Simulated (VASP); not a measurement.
# Ge (Fd-3m) in VASP: further runs

The runs below take Ge through single point, with PBE+D3(BJ).

Everything below comes from runs of VASP 6.6.1. Logs are shortened: lines on timing, memory, paths and dates and some standing lists are left out, and cuts for length are marked.

**Experimental background.**

“Electronic and optical properties of SixGe1-x-ySny alloys lattice-matched to Ge”, 2021, arxiv:2109.02782 reports, for a bulk crystal of Ge at 300 K: band gap 0.807 eV (direct).

How close the calculation comes is told below.

## Step 1: The cell of the first run

Symmetry: Fd-3m, No. 227, cubic system. The conventional cell has a = 5.503 Å, b = 5.503 Å, c = 5.503 Å, α = 90.00°, β = 90.00°, γ = 90.00°. Ge (site symmetry -43m) has 4 Ge at 2.38 Å within 3.1 Å.

## Step 2: Single point, PBE+D3(BJ)

INCAR reads:

```
ALGO = Normal
EDIFF = 1E-6
ENCUT = 520
GGA = PE
ISIF = 2
ISMEAR = -1
IVDW = 12
LASPH = True
LCHARG = False
LREAL = False
LWAVE = False
NBANDS = 21
NELM = 100
PREC = Accurate
SIGMA = 0.05
```

KPOINTS reads:

```
k-points
0
Gamma
  6 6 6
```

POSCAR reads:

```
Ge
1.0
    0.0000000000      2.7513662564      2.7513662564
    2.7513662564      0.0000000000      2.7513662564
    2.7513662564      2.7513662564      0.0000000000
Ge
2
Direct
    0.0000000000      0.0000000000      0.0000000000
    0.2500000000      0.2500000000      0.2500000000
```

Potentials or basis: VASP PAW PBE potentials, release 64 (Ge_d).

The run is started by

```console
$ cat potpaw_PBE.64/Ge_d/POTCAR > POTCAR
$ mpirun -np 1 vasp_std > vasp.out
```

OUTCAR:

```text
EDIFF = 1E-6
   ENCUT = 520
   GGA = PE
   ISIF = 2
   ISMEAR = -1
   IVDW = 12
   LASPH = True
   LREAL = False
   NELM = 100
   PREC = Accurate
 IVDW          = 12

 ion  position               nearest neighbor table
   1  0.000  0.000  0.000-   2 2.38   2 2.38   2 2.38   2 2.38
   2  0.250  0.250  0.250-   1 2.38   1 2.38   1 2.38   1 2.38

  LATTYP: Found a face centered cubic cell.
 ALAT       =     5.5027325128

  Lattice vectors:

 A1 = (   0.0000000000,   2.7513662564,   2.7513662564)
 A2 = (   2.7513662564,   0.0000000000,   2.7513662564)
 A3 = (   2.7513662564,   2.7513662564,   0.0000000000)

Analysis of symmetry for initial positions (statically):
=====================================================================
 Subroutine PRICEL returns:
 Original cell was already a primitive cell.

 Routine SETGRP: Setting up the symmetry group for a
 face centered cubic supercell.

 Subroutine GETGRP returns: Found 48 space group operations
 (whereof 24 operations were pure point group operations)
 out of a pool of 48 trial point group operations.

The static configuration has the point symmetry T_d .
 The point group associated with its full space group is O_h .

Analysis of symmetry for dynamics (positions and initial velocities):
=====================================================================
 Subroutine PRICEL returns:
 Original cell was already a primitive cell.

 Routine SETGRP: Setting up the symmetry group for a
 face centered cubic supercell.

 Subroutine GETGRP returns: Found 48 space group operations
 (whereof 24 operations were pure point group operations)
 out of a pool of 48 trial point group operations.

The dynamic configuration has the point symmetry T_d .
 The point group associated with its full space group is O_h .

 Subroutine INISYM returns: Found 48 space group operations
 (whereof 24 operations are pure point group operations),
 and found     1 'primitive' translations

----------------------------------------------------------------------------------------

                                     Primitive cell

  volume of cell :      41.6558

  direct lattice vectors                    reciprocal lattice vectors
     0.000000000  2.751366256  2.751366256    -0.181727896  0.181727896  0.181727896
     2.751366256  0.000000000  2.751366256     0.181727896 -0.181727896  0.181727896
     2.751366256  2.751366256  0.000000000     0.181727896  0.181727896 -0.181727896

  length of vectors
     3.891019475  3.891019475  3.891019475     0.314761948  0.314761948  0.314761948

  position of ions in fractional coordinates (direct lattice)
     0.000000000  0.000000000  0.000000000
     0.250000000  0.250000000  0.250000000

  ion indices of the primitive-cell ions
   primitive index   ion index
                 1           1
                 2           2

----------------------------------------------------------------------------------------

 KPOINTS: k-points

Automatic generation of k-mesh.
 Grid dimensions read from file:
 generate k-points for:    6    6    6

 Generating k-lattice:

  Cartesian coordinates                     Fractional coordinates (reciprocal lattice)
    -0.030287983  0.030287983  0.030287983     0.166666667  0.000000000  0.000000000
     0.030287983 -0.030287983  0.030287983     0.000000000  0.166666667  0.000000000
     0.030287983  0.030287983 -0.030287983     0.000000000  0.000000000  0.166666667

  Length of vectors
     0.052460325  0.052460325  0.052460325

  Shift w.r.t. Gamma in fractional coordinates (k-lattice)
     0.000000000  0.000000000  0.000000000

 Subroutine IBZKPT returns following result:
 ===========================================

 Found     16 irreducible k-points:

 Following reciprocal coordinates:
            Coordinates               Weight
  0.000000  0.000000  0.000000      1.000000
  0.166667  0.000000  0.000000      8.000000
  0.333333  0.000000  0.000000      8.000000
  0.500000  0.000000  0.000000      4.000000
  0.166667  0.166667  0.000000      6.000000
  0.333333  0.166667  0.000000     24.000000
[... 8 lines left out ...]
 -0.333333  0.333333  0.166667     24.000000
 -0.333333  0.500000  0.166667     12.000000
   k-points           NKPTS =     16   k-points in BZ     NKDIM =     16   number of bands    NBANDS=     21
   number of dos      NEDOS =    301   number of ions     NIONS =      2
   total plane-waves  NPLWV =  27000
   dimension x,y,z NGX =    30 NGY =   30 NGZ =   30
   dimension x,y,z NGXF=    60 NGYF=   60 NGZF=   60
   ions per type =               2
   NGX,Y,Z   is equivalent  to a cutoff of  12.82, 12.82, 12.82 a.u.
   NGXF,Y,Z  is equivalent  to a cutoff of  25.64, 25.64, 25.64 a.u.
 SYSTEM =  unknown system
   PREC   = accura    normal or accurate (medium, high low for compatibility)
   ISTART =      0    job   : 0-new  1-cont  2-samecut
   ICHARG =      2    charge: 1-file 2-atom 10-const
   ISPIN  =      1    spin polarized calculation?
   LNONCOLLINEAR =      F non collinear calculations
   LSORBIT =      F    spin-orbit coupling
   LASPH  =      T    aspherical Exc in radial PAW
   ENCUT  =  520.0 eV  38.22 Ry    6.18 a.u.   7.23  7.23  7.23*2*pi/ulx,y,z
   NELM   =    100;   NELMIN=  2; NELMDL= -5     # of ELM steps
   EDIFF  = 0.1E-05   stopping-criterion for ELM
   LREAL  =      F    real-space projection
   EDIFFG = 0.1E-04   stopping-criterion for IOM
   NSW    =      0    number of steps for IOM
   IBRION =     -1    ionic relax: 0-MD 1-quasi-New 2-CG
   NFREE  =      0    steps in history (QN), initial steepest desc. (CG)
   ISIF   =      2    stress and relaxation
   ISYM   =      2    0-nonsym 1-usesym 2-fastsym
   POTIM  = 0.5000    time-step for ionic-motion
   TEBEG  =    0.0;   TEEND  =   0.0 temperature during run
   PSTRESS=    0.0 pullay stress
   NELECT =      28.0000    total number of electrons
   NUPDOWN=      -1.0000    fix difference up-down
   EMIN   =  10.00;   EMAX   =-10.00  energy-range for DOS
   EFERMI =   0.00;   METHOD = LEGACY
   ISMEAR =    -1;   SIGMA  =   0.05  broadening in eV -4-tet -1-fermi 0-gaus
   EFERMI_NEDOS =   21; number of points for ismear=-14 and -15
   IALGO  =     38    algorithm
   IMIX   =      4    mixing-type and parameters
     AMIX     =   0.40;   BMIX     =  1.00
     AMIX_MAG =   1.60;   BMIX_MAG =  1.00
  volume/ion in A,a.u.               =      20.83       140.55
  Fermi-wavevector in a.u.,A,eV,Ry     =   1.434066  2.709992 27.980993  2.056545
  Thomas-Fermi vector in A             =   2.553515
   LORBIT       =      0    0 simple, 1 ext, 2 COOP (PROOUT), +10 PAW based schemes
   GGA     = PE    functional components
   LHFCALC =     F    Hartree Fock is set to
   AEXX    =    0.0000 exact exchange contribution
   IVDW    =    12    specifies the selected vdW correction
   LEPSILON=     F    determine dielectric tensor
   LRPA    =     F    only Hartree local field effects (RPA)
 non-spin polarized calculation
  energy-cutoff  :      520.00
  volume of cell :       41.66
 maximum number of plane-waves:      1139
 NGX is ok and might be reduce to    30
   NGX = 15   NGY = 15   NGZ = 15

 number of electron      27.9999970 magnetization

 Free energy of the ion-electron system (eV)
  ---------------------------------------------------
  ext. energy  EPLUGINS =         0.00000000
  ---------------------------------------------------
  free energy    TOTEN  =        -8.80538209 eV

  energy without entropy =       -8.80515605  energy(sigma->0) =       -8.80526907

 E-fermi :   6.0659     XC(G=0): -10.3204

 val. band max:        5.8534554445   @ k =   0.0000   0.0000   0.0000
 cond. band min:       6.3052126289   @ k =   0.5000   0.0000   0.0000
 fundamental gap:      0.4517571844
 Fermi energy:         6.0659144667

 k-point     1 :       0.0000    0.0000    0.0000
  band No.  band energies     occupation
      1     -19.0998      2.00000
      2     -19.0998      2.00000
      3     -19.0998      2.00000
      4     -19.0569      2.00000
      5     -19.0569      2.00000
      6     -18.7967      2.00000
[... 13 lines left out ...]
     20      15.5561      0.00000
     21      15.5561      0.00000

 k-point     2 :       0.1667    0.0000    0.0000
  band No.  band energies     occupation
      1     -19.1148      2.00000
      2     -19.1148      2.00000
      3     -19.0947      2.00000
      4     -19.0347      2.00000
      5     -19.0347      2.00000
      6     -18.8153      2.00000
[... 13 lines left out ...]
     20      14.3117      0.00000
     21      14.3117      0.00000

 k-point     3 :       0.3333    0.0000    0.0000
  band No.  band energies     occupation
      1     -19.1270      2.00000
      2     -19.1270      2.00000
      3     -19.0843      2.00000
      4     -19.0112      2.00000
      5     -19.0112      2.00000
      6     -18.8315      2.00000
[... 13 lines left out ...]
     20      15.0368      0.00000
     21      15.0368      0.00000

 k-point     4 :       0.5000    0.0000    0.0000
  band No.  band energies     occupation
      1     -19.1295      2.00000
      2     -19.1295      2.00000
      3     -19.0790      2.00000
      4     -19.0050      2.00000
      5     -19.0050      2.00000
      6     -18.8346      2.00000
[... 13 lines left out ...]
     20      17.5193      0.00000
     21      17.5193      0.00000

 k-point     5 :       0.1667    0.1667    0.0000
  band No.  band energies     occupation
      1     -19.1125      2.00000
      2     -19.1112      2.00000
      3     -19.1112      2.00000
      4     -19.0370      2.00000
      5     -19.0093      2.00000
      6     -18.8589      2.00000
[... 13 lines left out ...]
     20      14.5936      0.00000
     21      16.0500      0.00000

 k-point     6 :       0.3333    0.1667    0.0000
  band No.  band energies     occupation
      1     -19.1369      2.00000
      2     -19.1238      2.00000
      3     -19.0880      2.00000
      4     -19.0113      2.00000
      5     -18.9775      2.00000
      6     -18.8904      2.00000
[... 13 lines left out ...]
     20      15.8813      0.00000
     21      16.4172      0.00000

 k-point     7 :       0.5000    0.1667    0.0000
  band No.  band energies     occupation
      1     -19.1505      2.00000
      2     -19.1337      2.00000
      3     -19.0590      2.00000
      4     -18.9877      2.00000
      5     -18.9774      2.00000
      6     -18.8830      2.00000
[... 13 lines left out ...]
     20      17.4315      0.00000
     21      17.5242      0.00000

 k-point     8 :      -0.3333    0.1667    0.0000
  band No.  band energies     occupation
      1     -19.1460      2.00000
      2     -19.1385      2.00000
      3     -19.0535      2.00000
      4     -19.0029      2.00000
      5     -18.9776      2.00000
      6     -18.8651      2.00000
[... 13 lines left out ...]
     20      15.3297      0.00000
     21      17.3210      0.00000

 k-point     9 :      -0.1667    0.1667    0.0000
  band No.  band energies     occupation
      1     -19.1322      2.00000
      2     -19.1256      2.00000
      3     -19.0803      2.00000
      4     -19.0236      2.00000
      5     -19.0004      2.00000
      6     -18.8499      2.00000
[... 13 lines left out ...]
     20      15.6068      0.00000
     21      15.6650      0.00000

 k-point    10 :       0.3333    0.3333    0.0000
  band No.  band energies     occupation
      1     -19.1315      2.00000
      2     -19.1315      2.00000
      3     -19.0969      2.00000
      4     -18.9833      2.00000
      5     -18.9521      2.00000
      6     -18.9264      2.00000
[... 13 lines left out ...]
     20      17.5379      0.00000
     21      18.3069      0.00000

 k-point    11 :       0.5000    0.3333    0.0000
  band No.  band energies     occupation
      1     -19.1534      2.00000
      2     -19.1390      2.00000
      3     -19.0548      2.00000
      4     -18.9749      2.00000
      5     -18.9505      2.00000
      6     -18.9015      2.00000
[... 13 lines left out ...]
     20      17.9538      0.00000
     21      18.6955      0.00000

 k-point    12 :      -0.3333    0.3333    0.0000
  band No.  band energies     occupation
      1     -19.1638      2.00000
      2     -19.1429      2.00000
      3     -19.0351      2.00000
      4     -18.9464      2.00000
      5     -18.9377      2.00000
      6     -18.9231      2.00000
[... 13 lines left out ...]
     20      14.9627      0.00000
     21      20.1084      0.00000

 k-point    13 :       0.5000    0.5000    0.0000
  band No.  band energies     occupation
      1     -19.1405      2.00000
      2     -19.1405      2.00000
      3     -19.0395      2.00000
      4     -19.0395      2.00000
      5     -18.9117      2.00000
      6     -18.9117      2.00000
[... 13 lines left out ...]
     20      18.3384      0.00000
     21      19.1707      0.00000

 k-point    14 :       0.5000    0.3333    0.1667
  band No.  band energies     occupation
      1     -19.1480      2.00000
      2     -19.1448      2.00000
      3     -19.0530      2.00000
      4     -18.9856      2.00000
      5     -18.9421      2.00000
      6     -18.9242      2.00000
[... 13 lines left out ...]
     20      16.2663      0.00000
     21      18.8881      0.00000

 k-point    15 :      -0.3333    0.3333    0.1667
  band No.  band energies     occupation
      1     -19.1607      2.00000
      2     -19.1480      2.00000
      3     -19.0260      2.00000
      4     -18.9633      2.00000
      5     -18.9342      2.00000
      6     -18.9256      2.00000
[... 13 lines left out ...]
     20      18.1999      0.00000
     21      18.3792      0.00000

 k-point    16 :      -0.3333    0.5000    0.1667
  band No.  band energies     occupation
      1     -19.1549      2.00000
      2     -19.1549      2.00000
      3     -19.0015      2.00000
      4     -19.0015      2.00000
      5     -18.9170      2.00000
      6     -18.9170      2.00000
[... 13 lines left out ...]
     20      17.5671      0.00000
     21      19.4103      0.00000

------------------------ aborting loop because EDIFF is reached ----------------------------------------

 Edisp (eV)   -0.64769

 E8    (eV) :    -0.2905

  FORCE on cell =-STRESS in cart. coord.  units (eV):
  Direction    XX          YY          ZZ          XY          YZ          ZX
  --------------------------------------------------------------------------------------
  -------------------------------------------------------------------------------------
  Total       2.22993     2.22993     2.22993     0.00000     0.00000     0.00000
  in kB      85.76822    85.76822    85.76822     0.00000     0.00000     0.00000
  external pressure =       85.77 kB  Pullay stress =        0.00 kB

 VOLUME and BASIS-vectors are now :
 -----------------------------------------------------------------------------
  energy-cutoff  :      520.00
  volume of cell :       41.66
      direct lattice vectors                 reciprocal lattice vectors
     0.000000000  2.751366256  2.751366256    -0.181727896  0.181727896  0.181727896
     2.751366256  0.000000000  2.751366256     0.181727896 -0.181727896  0.181727896
     2.751366256  2.751366256  0.000000000     0.181727896  0.181727896 -0.181727896

 POSITION                                       TOTAL-FORCE (eV/Angst)
 -----------------------------------------------------------------------------------
      0.00000      0.00000      0.00000        -0.000000     -0.000000     -0.000000
      1.37568      1.37568      1.37568         0.000000      0.000000      0.000000
 -----------------------------------------------------------------------------------
    total drift:                                0.000000     -0.000000      0.000000

  FREE ENERGIE OF THE ION-ELECTRON SYSTEM (eV)
  ---------------------------------------------------
  free  energy   TOTEN  =        -9.4530685725 eV

  energy  without entropy=       -9.4528425339  energy(sigma->0) =       -9.45295555
```

Wall time 9.3 s (1 thread of Intel Xeon 6975P-C (Granite Rapids), shared host); peak memory 0.17 GiB.

Results:

```
Free energy                : -9.4531 eV
Pressure                   : 8.6 GPa
Band gap on the k mesh     : 0.45 eV, indirect (least direct gap 0.82 eV)
Dispersion energy per atom : -0.324 eV
```

Levels at points of the mesh, in eV from the valence-band top:
| k point | band 10 | band 11 | band 12 | band 13 | band 14 | band 15 | band 16 | band 17 | band 18 | band 19 |
| --- | --- | --- | --- | --- | --- | --- | --- | --- | --- | --- |
| (0.00, 0.00, 0.00) | -24.63 | -13.44 | 0.00 | 0.00 | 0.00 | 0.82 | 2.58 | 2.58 | 2.58 | 6.62 |
| (0.50, 0.00, 0.00) | -24.60 | -11.14 | -8.02 | -1.54 | -1.54 | 0.45 | 3.78 | 3.78 | 7.15 | 11.13 |
| (0.50, 0.50, 0.00) | -24.58 | -9.22 | -9.22 | -3.38 | -3.38 | 0.63 | 0.63 | 10.22 | 10.22 | 12.48 |

(Part 1 of 2 ends here.)
